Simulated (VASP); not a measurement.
Set up this calculation in VASP 6.6.1, as the native input.

| Quantity | Value |
| --- | --- |
| Task | relaxation of cell and atoms |
| Functional | PBE |
| Potentials or basis | VASP PAW PBE potentials, release 64 (B, P, Ir) |
| Cutoff | 600 eV |
| k mesh | 10 × 10 × 8 |
| Occupations | gaussian, width 0.1 eV |
| Spin | no spin polarisation |
| Dipole correction | no |
| Further INCAR settings | ALGO = Normal; EDIFF = 1e-06; IBRION = 2; EDIFFG = -0.01; NSW = 100; ISIF = 3 |

The structure of B4PIr2 lies in POSCAR:

```
B4PIr2
1.0
    3.8576892584      0.0000000000      0.0000000000
    0.0000000000      3.8576892584      0.0000000000
    0.0000000000      0.0000000000      5.7181078546
B P Ir
4 1 2
Direct
    0.0000000000      0.0000000000      0.8602935980
    0.0000000000      0.0000000000      0.1397064020
    0.5000000000      0.5000000000      0.5000000000
    0.5000000000      0.5000000000      0.0000000000
    0.0000000000      0.0000000000      0.5000000000
    0.0000000000      0.5000000000      0.7231502079
    0.5000000000      0.0000000000      0.2768497921
```

The cell was generated, and may not be a known phase.

One way to write it, as run:

INCAR

```
ALGO = Normal
EDIFF = 1E-6
EDIFFG = -0.01
ENCUT = 600
GGA = PE
IBRION = 2
ISIF = 3
ISMEAR = 0
LASPH = True
LCHARG = False
LREAL = False
LWAVE = False
NELM = 100
NSW = 100
PREC = Accurate
SIGMA = 0.1
```

KPOINTS

```
k-points
0
Gamma
  10 10 8
```

Potentials or basis: VASP PAW PBE potentials, release 64 (B, P, Ir).

Run with:

```sh
$ cat potpaw_PBE.64/B/POTCAR potpaw_PBE.64/P/POTCAR potpaw_PBE.64/Ir/POTCAR > POTCAR
$ mpirun -np 1 vasp_std > vasp.out
```

Results of the run:

```yaml
Relaxed_volume: 12.17 Å³/atom
Relaxed_cell: a = 3.868 Å, b = 3.868 Å, c = 5.694 Å, α = 90.00°, β = 90.00°, γ = 90.00°
Space_group_after_relaxing_to_0.1_Å: P-4m2 (No. 115)
Energy_gained_by_relaxing: 0.1 meV/atom
Ionic_steps: 9
Pressure_after_relaxing: 0.0 GPa
Band_gap_on_the_k_mesh: zero (an odd number of electrons rules out a gap without spin polarisation)
```

Caveat: spin-orbit coupling is left out, which moves the levels of the heavy elements; an odd number of electrons without spin polarisation forces a metal; a magnetic or distorted state may lie lower.

Run time: 7.2 min on 1 thread of Intel(R) Xeon(R) 6975P-C (Granite Rapids), with other jobs on the host, peak memory 0.39 GiB.
